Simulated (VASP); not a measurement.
Input of a VASP 6.6.1 run:

File INCAR:

```
PREC = Accurate ; ENCUT = 520
EDIFF = 1E-6 ; ISMEAR = 0
SIGMA = 0.1 ; LREAL = False
LASPH = True ; NELM = 60
ALGO = Fast ; ISIF = 2
LWAVE = False ; LCHARG = False
GGA = PE ; NBANDS = 18
```

File KPOINTS:

```
regular mesh
0
Gamma
  20 20 14
```

POSCAR

```
Cu
1.0
    1.7423053489      1.7423053489      0.0000000000
   -1.7423053489      1.7423053489      0.0000000000
    0.0000000000      0.0000000000      3.8195678294
Cu
2
Direct
    0.0000000000      0.0000000000      0.0000000000
    0.5000000000      0.5000000000      0.5000000000
```

Potentials or basis: VASP PAW PBE potentials, release 64 (Cu).

The run is started by

```console
$ cat potpaw_PBE.64/Cu/POTCAR > POTCAR
$ mpirun -np 1 vasp_std > vasp.out
```

Problem. Predict the pressure.

Solution. 6.4 GPa.

Problem. Estimate the band gap on the k mesh.

Solution. Zero (bands 11 and 12 overlap by 8.22 eV).

Stress tensor (GPa, compression positive):
```
8.97 0.00 0.00
0.00 8.97 0.00
0.00 0.00 1.40
```

Caveat: the cell differs from its parent crystal (biaxial strain in the a-b plane: -4.0 %, then relaxed in part); the stress differs along the axes, from 1 to 9 GPa.

Time and hardware: the PBE single point behind this (2 atoms in its input) took 4.5 min of wall time on one MPI rank of AMD EPYC 7R43 (Zen 3). The host was shared, so the time is rough.
